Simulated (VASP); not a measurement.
HO16 (a cell with a defect), 17 atoms in the cell. The cell holds a defect, 17 atoms: a = 7.518 Å, b = 7.518 Å, c = 7.518 Å, α = 44.16°, β = 44.16°, γ = 44.16°. 

```yaml
Program: VASP 6.6.1
Task: single point
Functional: PBE
Potentials_or_basis: VASP PAW PBE potentials, release 64 (O, H)
Cutoff: 520 eV
k_mesh: 2 × 2 × 2
Occupations: fermi-dirac, width 0.02 eV
Spin: collinear spin
Starting_moments: "[0.11, 0.0, 0.0, -0.33, 0.0, -0.53, -0.09, 0.0, 0.0, 0.0, -0.54, 0.0, -0.38, 0.0, 0.0, 0.12, 0.0] μB"
Dipole_correction: no
Further_INCAR_settings: LREAL = Auto; ALGO = Normal; EDIFF = 1e-06; NBANDS = 66
```

Potentials or basis: VASP PAW PBE potentials, release 64 (O, H).

The run is started by

```console
$ cat potpaw_PBE.64/O/POTCAR potpaw_PBE.64/H/POTCAR > POTCAR
$ mpirun -np 1 vasp_std > vasp.out
```

Hardware: 1 thread of Intel Xeon 8259CL, on a shared host.

Estimate the wall time of this run.

It took 18 min on 1 thread of Intel Xeon 8259CL, on a shared host, peak memory 0.6 GiB. Counts: scf iterations 29, k points 8.
